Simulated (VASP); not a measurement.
# Ti36O71 (a cell with a defect) in VASP: single point with PBEsol

Aim: the single point of Ti36O71 (a cell with a defect) with PBEsol.

Program: VASP 6.6.1. These are calculated values, not measurements. Logs are shortened: lines on timing, memory, paths and dates and some standing lists are left out, and cuts for length are marked.

## Step 1: The cell of the first run

The cell holds a defect, 107 atoms: a = 11.311 Å, b = 11.311 Å, c = 9.548 Å, α = 90.00°, β = 90.00°, γ = 90.00°.

## Step 2: Single point, PBEsol

Input file INCAR:

```
  PREC = Accurate
  ENCUT = 520
  EDIFF = 1E-6
  ISMEAR = -1
  SIGMA = 0.05
  LREAL = Auto
  LASPH = True
  NELM = 120
  ALGO = Normal
  ISIF = 2
  LWAVE = False
  LCHARG = False
  GGA = PS
  NBANDS = 488
  GGA_COMPAT = False
```

Input file KPOINTS:

```
regular mesh
0
Gamma
  1 1 1
```

Input file POSCAR:

```
Ti36O71
1.0
   11.3112820000      0.0000050000     -0.0000270000
    0.0000050000     11.3112820000     -0.0000270000
   -0.0000230000     -0.0000230000      9.5483880000
Ti O
36 71
Direct
    0.9996510000      0.0000970000      0.0002430000
    0.0003800000      0.3313860000      0.9998520000
    0.0003790000      0.6688080000      0.9998350000
    0.3332570000      0.0000970000      0.9955170000
    0.3332590000      0.3269130000      0.9964200000
    0.3332620000      0.6732820000      0.9964180000
[... 99 lines left out ...]
    0.8333370000      0.5001010000      0.7095000000
    0.8333080000      0.8337010000      0.7088820000
```

Potentials or basis: VASP PAW PBE potentials, release 64 (Ti_sv, O).

Command:

```console
> cat potpaw_PBE.64/Ti_sv/POTCAR potpaw_PBE.64/O/POTCAR > POTCAR
> mpirun -np 1 vasp_gam > vasp.out
```

OUTCAR:

```text
PREC = Accurate
   ENCUT = 520
   EDIFF = 1E-6
   ISMEAR = -1
   LREAL = Auto
   LASPH = True
   NELM = 120
   ISIF = 2
   GGA = PS

 ion  position               nearest neighbor table
   1  1.000  0.000  0.000-  87 1.92  81 1.93  56 1.93  54 1.93  63 1.99  37 2.00
   2  0.000  0.331  1.000-  54 1.90  82 1.92  88 1.93  55 1.95  64 1.98  38 2.01
   3  0.000  0.669  1.000-  56 1.90  83 1.92  89 1.93  55 1.95  65 1.98  39 2.01
   4  0.333  0.000  0.996-  59 1.91  57 1.91  81 1.93  84 1.93  66 1.97  40 2.01
   5  0.333  0.327  0.996-  57 1.87  82 1.92  85 1.92  67 1.97  41 1.98  58 1.99
   6  0.333  0.673  0.996-  59 1.87  83 1.92  86 1.92  68 1.97  42 1.98  58 1.99
   7  0.667  0.000  0.000-  87 1.92  84 1.93  62 1.93  60 1.93  69 1.99  43 2.00
   8  0.666  0.331  1.000-  60 1.90  85 1.92  88 1.93  61 1.96  70 1.98  44 2.01
   9  0.666  0.669  1.000-  62 1.90  86 1.92  89 1.93  61 1.96  71 1.98  45 2.01
  10  0.001  0.166  0.251-  72 1.92  37 1.92  78 1.93  38 1.95  46 1.99  54 1.99
  11  0.995  0.500  0.244-  79 1.88  39 1.90  38 1.90  55 1.92  47 2.04  73 2.26
  12  0.001  0.834  0.251-  37 1.92  74 1.92  80 1.93  39 1.95  48 1.99  56 1.99
  13  0.333  0.165  0.250-  40 1.91  72 1.92  75 1.92  41 1.94  49 1.98  57 2.02
  14  0.334  0.500  0.226-  58 1.84  73 1.88  76 1.88  41 1.91  42 1.92
  15  0.333  0.835  0.250-  40 1.91  74 1.92  77 1.92  42 1.94  50 1.98  59 2.02
  16  0.666  0.166  0.251-  43 1.92  75 1.92  78 1.93  44 1.94  51 1.99  60 1.99
  17  0.669  0.500  0.244-  79 1.89  45 1.90  44 1.90  61 1.91  52 2.05  76 2.22
  18  0.666  0.834  0.251-  43 1.92  77 1.92  80 1.93  45 1.94  53 1.99  62 1.99
  19  0.165  0.000  0.749-  63 1.92  99 1.93 101 1.93  66 1.94  81 1.98  90 2.00
  20  0.167  0.332  0.751-  99 1.91  67 1.92  64 1.93 100 1.94  82 1.97  91 2.01
  21  0.167  0.668  0.751- 101 1.91  68 1.92  65 1.93 100 1.94  83 1.97  92 2.01
  22  0.501  0.000  0.749-  69 1.92 102 1.93 104 1.93  66 1.94  84 1.98  93 2.00
  23  0.500  0.332  0.751- 102 1.91  67 1.92  70 1.93 103 1.94  85 1.97  94 2.01
  24  0.500  0.668  0.751- 104 1.91  68 1.92  71 1.93 103 1.94  86 1.97  95 2.01
  25  0.833  0.000  0.750-  63 1.92  69 1.92 105 1.92 107 1.92  87 1.99  96 2.00
  26  0.833  0.330  0.752- 105 1.90  70 1.92  64 1.92 106 1.97  88 1.99  97 2.00
  27  0.833  0.670  0.752- 107 1.90  71 1.92  65 1.92 106 1.96  89 1.99  98 2.00
  28  0.167  0.166  0.499-  49 1.92  90 1.92  46 1.92  91 1.97  99 1.98  72 1.99
  29  0.147  0.500  0.508-  47 1.78  73 1.89  92 1.90  91 1.90 100 1.95
  30  0.167  0.834  0.499-  50 1.92  90 1.92  48 1.92  92 1.97 101 1.98  74 1.99
  31  0.499  0.166  0.499-  49 1.92  93 1.92  51 1.92  94 1.97 102 1.98  75 1.98
  32  0.520  0.500  0.508-  52 1.78  76 1.90  94 1.90  95 1.90 103 1.95
  33  0.499  0.834  0.499-  50 1.92  93 1.92  53 1.92  95 1.97 104 1.98  77 1.98
  34  0.833  0.167  0.499-  96 1.92  46 1.93  51 1.93  97 1.94  78 1.98 105 2.00
  35  0.833  0.500  0.511- 106 1.89  52 1.90  47 1.90  97 1.91  98 1.91  79 2.15
  36  0.833  0.834  0.499-  96 1.92  48 1.93  53 1.93  98 1.94  80 1.98 107 2.00
  37  0.000  0.000  0.209-  12 1.92  10 1.92   1 2.00
  38  0.006  0.335  0.210-  11 1.90  10 1.95   2 2.01
  39  0.006  0.665  0.210-  11 1.90  12 1.95   3 2.01
  40  0.333  0.000  0.206-  13 1.91  15 1.91   4 2.01
  41  0.334  0.332  0.204-  14 1.91  13 1.94   5 1.98
  42  0.334  0.668  0.204-  14 1.92  15 1.94   6 1.98
[... 63 lines left out ...]
 106  0.833  0.500  0.709-  35 1.89  27 1.96  26 1.97
 107  0.833  0.834  0.709-  27 1.90  25 1.92  36 2.00

  LATTYP: Found a simple tetragonal cell.
 ALAT       =    11.3112820000
 C/A-ratio  =     0.8441472859

  Lattice vectors:

 A1 = (  11.3112820000,   0.0000050000,  -0.0000270000)
 A2 = (   0.0000050000,  11.3112820000,  -0.0000270000)
 A3 = (  -0.0000230000,  -0.0000230000,   9.5483880000)

Analysis of symmetry for initial positions (statically):
=====================================================================
 Subroutine PRICEL returns:
 Original cell was already a primitive cell.

 Routine SETGRP: Setting up the symmetry group for a
 simple tetragonal supercell.

 Subroutine GETGRP returns: Found  1 space group operations
 (whereof  1 operations were pure point group operations)
 out of a pool of 16 trial point group operations.

The static configuration has the point symmetry C_1 .

Analysis of symmetry for dynamics (positions and initial velocities):
=====================================================================
 Subroutine PRICEL returns:
 Original cell was already a primitive cell.

 Routine SETGRP: Setting up the symmetry group for a
 simple tetragonal supercell.

 Subroutine GETGRP returns: Found  1 space group operations
 (whereof  1 operations were pure point group operations)
 out of a pool of 16 trial point group operations.

The dynamic configuration has the point symmetry C_1 .

 Subroutine INISYM returns: Found  1 space group operations
 (whereof  1 operations are pure point group operations),
 and found     1 'primitive' translations

----------------------------------------------------------------------------------------

                                     Primitive cell

  volume of cell :    1221.6695

  direct lattice vectors                    reciprocal lattice vectors
    11.311282000  0.000005000 -0.000027000     0.088407309 -0.000000039  0.000000213
     0.000005000 11.311282000 -0.000027000    -0.000000039  0.088407309  0.000000213
    -0.000023000 -0.000023000  9.548388000     0.000000250  0.000000250  0.104729720

  length of vectors
    11.311282000 11.311282000  9.548388000     0.088407309  0.088407309  0.104729720

  position of ions in fractional coordinates (direct lattice)
     0.999651000  0.000097000  0.000243000
     0.000380000  0.331386000  0.999852000
     0.000379000  0.668808000  0.999835000
     0.333257000  0.000097000  0.995517000
     0.333259000  0.326913000  0.996420000
     0.333262000  0.673282000  0.996418000
[... 99 lines left out ...]
     0.833337000  0.500101000  0.709500000
     0.833308000  0.833701000  0.708882000

  ion indices of the primitive-cell ions
   primitive index   ion index
                 1           1
                 2           2
                 3           3
                 4           4
                 5           5
                 6           6
[... 99 lines left out ...]
               106         106
               107         107

----------------------------------------------------------------------------------------

 KPOINTS: regular mesh

Automatic generation of k-mesh.
 Grid dimensions read from file:
 generate k-points for:    1    1    1

 Generating k-lattice:

  Cartesian coordinates                     Fractional coordinates (reciprocal lattice)
     0.088407309 -0.000000039  0.000000213     1.000000000 -0.000000000  0.000000000
    -0.000000039  0.088407309  0.000000213    -0.000000000  1.000000000  0.000000000
     0.000000250  0.000000250  0.104729720     0.000000000  0.000000000  1.000000000

  Length of vectors
     0.088407309  0.088407309  0.104729720

  Shift w.r.t. Gamma in fractional coordinates (k-lattice)
     0.000000000  0.000000000  0.000000000

 Subroutine IBZKPT returns following result:
 ===========================================
   k-points           NKPTS =      1   k-points in BZ     NKDIM =      1   number of bands    NBANDS=    488
   number of dos      NEDOS =    301   number of ions     NIONS =    107
   total plane-waves  NPLWV = 508032
   dimension x,y,z NGX =    84 NGY =   84 NGZ =   72
   dimension x,y,z NGXF=   168 NGYF=  168 NGZF=  144
   ions per type =              36  71
   NGX,Y,Z   is equivalent  to a cutoff of  12.35, 12.35, 12.54 a.u.
   NGXF,Y,Z  is equivalent  to a cutoff of  24.69, 24.69, 25.07 a.u.
 SYSTEM =  unknown system
   PREC   = accura    normal or accurate (medium, high low for compatibility)
   ISTART =      0    job   : 0-new  1-cont  2-samecut
   ICHARG =      2    charge: 1-file 2-atom 10-const
   ISPIN  =      1    spin polarized calculation?
   LNONCOLLINEAR =      F non collinear calculations
   LSORBIT =      F    spin-orbit coupling
   LASPH  =      T    aspherical Exc in radial PAW
   ENCUT  =  520.0 eV  38.22 Ry    6.18 a.u.  21.03 21.03 17.75*2*pi/ulx,y,z
   NELM   =    120;   NELMIN=  2; NELMDL= -5     # of ELM steps
   EDIFF  = 0.1E-05   stopping-criterion for ELM
   LREAL  =      T    real-space projection
   EDIFFG = 0.1E-04   stopping-criterion for IOM
   NSW    =      0    number of steps for IOM
   IBRION =     -1    ionic relax: 0-MD 1-quasi-New 2-CG
   NFREE  =      0    steps in history (QN), initial steepest desc. (CG)
   ISIF   =      2    stress and relaxation
   ISYM   =      2    0-nonsym 1-usesym 2-fastsym
   POTIM  = 0.5000    time-step for ionic-motion
   TEBEG  =    0.0;   TEEND  =   0.0 temperature during run
   PSTRESS=    0.0 pullay stress
   NELECT =     858.0000    total number of electrons
   NUPDOWN=      -1.0000    fix difference up-down
   EMIN   =  10.00;   EMAX   =-10.00  energy-range for DOS
   EFERMI =   0.00;   METHOD = LEGACY
   ISMEAR =    -1;   SIGMA  =   0.05  broadening in eV -4-tet -1-fermi 0-gaus
   EFERMI_NEDOS =   21; number of points for ismear=-14 and -15
   IALGO  =     38    algorithm
   IMIX   =      4    mixing-type and parameters
     AMIX     =   0.40;   BMIX     =  1.00
     AMIX_MAG =   1.60;   BMIX_MAG =  1.00
  volume/ion in A,a.u.               =      11.42        77.05
  Fermi-wavevector in a.u.,A,eV,Ry     =   1.455189  2.749908 28.811351  2.117575
  Thomas-Fermi vector in A             =   2.572252
   LORBIT       =      0    0 simple, 1 ext, 2 COOP (PROOUT), +10 PAW based schemes
   GGA     = PS    functional components
   LHFCALC =     F    Hartree Fock is set to
   AEXX    =    0.0000 exact exchange contribution
   IVDW    =     0    specifies the selected vdW correction
   LEPSILON=     F    determine dielectric tensor
   LRPA    =     F    only Hartree local field effects (RPA)
 non-spin polarized calculation
  energy-cutoff  :      520.00
  volume of cell :     1221.67
 maximum number of plane-waves:     16440
   NGX = 43   NGY = 43   NGZ = 35

 number of electron     857.9999709 magnetization

 Free energy of the ion-electron system (eV)
  ---------------------------------------------------
  ext. energy  EPLUGINS =         0.00000000
  ---------------------------------------------------
  free energy    TOTEN  =     -1003.09820848 eV

  energy without entropy =    -1003.06167599  energy(sigma->0) =    -1003.07994223

 E-fermi :   5.6479     XC(G=0): -10.9856

 val. band max:        5.4893979716   @ k =   0.0000   0.0000   0.0000
 cond. band min:       5.8325526732   @ k =   0.0000   0.0000   0.0000
 fundamental gap:      0.3431547016
 Fermi energy:         5.6479435143

 k-point     1 :       0.0000    0.0000    0.0000
  band No.  band energies     occupation
      1     -52.9151      2.00000
      2     -52.9068      2.00000
      3     -52.8280      2.00000
      4     -52.7142      2.00000
      5     -52.7050      2.00000
      6     -52.6901      2.00000
[... 433 lines left out ...]
    440       6.4374      0.00000
    441       6.4398      0.00000
 [bands above 441 left out]

------------------------ aborting loop because EDIFF is reached ----------------------------------------

  FORCE on cell =-STRESS in cart. coord.  units (eV):
  Direction    XX          YY          ZZ          XY          YZ          ZX
  --------------------------------------------------------------------------------------
  -------------------------------------------------------------------------------------
  Total       10.3444591      6.1205750      4.3736281     -0.0004353     -0.0066979      0.0564275
  in kB       13.5664011      8.0269229      5.7358622     -0.0005709     -0.0087840      0.0740028
  external PRESSURE =       9.1097287 kB  Pullay stress =       0.0000000 kB

 VOLUME and BASIS-vectors are now :
 -----------------------------------------------------------------------------
  energy-cutoff  :      520.00
  volume of cell :     1221.67
      direct lattice vectors                 reciprocal lattice vectors
    11.311282000  0.000005000 -0.000027000     0.088407309 -0.000000039  0.000000213
     0.000005000 11.311282000 -0.000027000    -0.000000039  0.088407309  0.000000213
    -0.000023000 -0.000023000  9.548388000     0.000000250  0.000000250  0.104729720

 POSITION                                       TOTAL-FORCE (eV/Angst)
 -----------------------------------------------------------------------------------
     11.30733      0.00110      0.00229        -0.011753      0.005548     -0.001267
      0.00428      3.74838      9.54697        -0.003553      0.003858      0.000433
      0.00427      7.56505      9.54679        -0.002738     -0.004420      0.000482
      3.76954      0.00108      9.50557        -0.002791      0.002195      0.006958
      3.76957      3.69778      9.51419        -0.002202      0.019865      0.002217
      3.76960      7.61566      9.51416         0.002531     -0.016746      0.001328
[... 99 lines left out ...]
      9.42610      5.65677      6.77455        -0.000025     -0.001962      0.038745
      9.42577      9.43021      6.76864         0.000368      0.004006      0.012798
 -----------------------------------------------------------------------------------
    total drift:                               -0.023749      0.019050     -0.031534

  FREE ENERGIE OF THE ION-ELECTRON SYSTEM (eV)
  ---------------------------------------------------
  free  energy   TOTEN  =     -1003.0982084774 eV

  energy  without entropy=    -1003.0616759884  energy(sigma->0) =    -1003.07994223
```

Wall time 20 min (1 thread of Intel Xeon Platinum 8375C at 2.90GHz (Ice Lake), shared host); peak memory 1 GiB.

Results:

- Free energy: -1003.0982 eV
- Pressure: 0.9 GPa
- Largest force: 0.080 eV/Å

Forces on the atoms (eV/Å):
```
Ti  -0.012  0.006 -0.001
Ti  -0.004  0.004  0.000
Ti  -0.003 -0.004  0.000
Ti  -0.003  0.002  0.007
Ti  -0.002  0.020  0.002
Ti   0.003 -0.017  0.001
Ti   0.010  0.007 -0.001
Ti   0.004  0.006  0.003
Ti   0.005 -0.001  0.001
Ti   0.012 -0.003  0.008
Ti   0.045  0.005  0.036
Ti   0.015  0.011  0.007
Ti   0.000 -0.005 -0.009
Ti  -0.007  0.001  0.040
Ti   0.000 -0.004 -0.010
Ti  -0.011 -0.004  0.010
Ti  -0.046  0.001  0.042
Ti  -0.015  0.008  0.006
Ti  -0.016  0.000 -0.008
Ti   0.002 -0.009 -0.009
Ti  -0.002  0.012 -0.009
Ti   0.018  0.000 -0.007
Ti  -0.007 -0.011 -0.004
Ti  -0.003  0.010 -0.005
Ti   0.001 -0.006 -0.005
Ti   0.000  0.011 -0.002
Ti   0.002 -0.009  0.001
Ti   0.023  0.005  0.006
Ti   0.074 -0.001  0.006
Ti   0.017 -0.001  0.005
Ti  -0.023  0.005  0.006
Ti  -0.075 -0.002  0.009
Ti  -0.017 -0.001  0.001
Ti   0.000 -0.006 -0.003
Ti   0.003 -0.002 -0.070
Ti   0.001  0.007 -0.008
O   -0.001 -0.001  0.011
O    0.004 -0.010  0.019
O    0.005  0.010  0.018
O    0.000 -0.002  0.011
O    0.002 -0.003  0.030
O    0.002  0.003  0.029
O    0.001 -0.002  0.011
O   -0.005 -0.010  0.016
O   -0.004  0.009  0.017
O   -0.005  0.000  0.021
O   -0.057  0.000 -0.007
O   -0.004  0.001  0.022
O    0.001  0.002  0.023
O    0.001 -0.003  0.023
O    0.006  0.000  0.021
O    0.058  0.000 -0.009
O    0.006  0.000  0.022
O    0.003 -0.010 -0.021
O   -0.002 -0.001 -0.037
O    0.003  0.009 -0.021
O    0.001 -0.009 -0.009
O    0.000  0.001 -0.080
O    0.000  0.011 -0.010
O   -0.002 -0.010 -0.021
O    0.003  0.001 -0.039
O   -0.003  0.008 -0.021
O    0.002 -0.002 -0.016
O    0.005  0.000 -0.021
O    0.003 -0.003 -0.021
O    0.002 -0.001 -0.021
O    0.001  0.003 -0.016
O    0.001 -0.004 -0.017
O    0.001 -0.001 -0.016
O   -0.003  0.001 -0.021
O   -0.003 -0.003 -0.021
O   -0.005  0.004 -0.020
O   -0.031 -0.001 -0.020
O   -0.005 -0.005 -0.020
O    0.005  0.005 -0.020
O    0.022  0.000 -0.018
O    0.005 -0.007 -0.020
O    0.000 -0.004 -0.025
O   -0.009  0.000  0.012
O    0.000  0.002 -0.025
O    0.002 -0.001  0.028
O    0.000  0.007  0.027
O    0.000 -0.007  0.027
O   -0.002 -0.001  0.029
O    0.001  0.006  0.027
O    0.001 -0.004  0.026
O    0.000 -0.001  0.020
O    0.001  0.000  0.019
O    0.001  0.002  0.018
O    0.002 -0.001 -0.012
O    0.010 -0.017 -0.019
O    0.010  0.017 -0.018
O   -0.001 -0.001 -0.011
O   -0.010 -0.018 -0.019
O   -0.011  0.017 -0.019
O    0.001 -0.002 -0.009
O   -0.001 -0.010 -0.025
O   -0.001  0.008 -0.027
O    0.001 -0.008  0.023
O    0.002  0.000  0.023
O    0.001  0.007  0.023
O    0.000 -0.008  0.023
O    0.000  0.000  0.021
O   -0.001  0.006  0.023
O    0.000 -0.007  0.013
O    0.000 -0.002  0.039
O    0.000  0.004  0.013
```

Caveat: the k points lie up to 0.66 Å⁻¹ apart; the PAW data sets were made with another functional, which shifts forces and pressure a little.
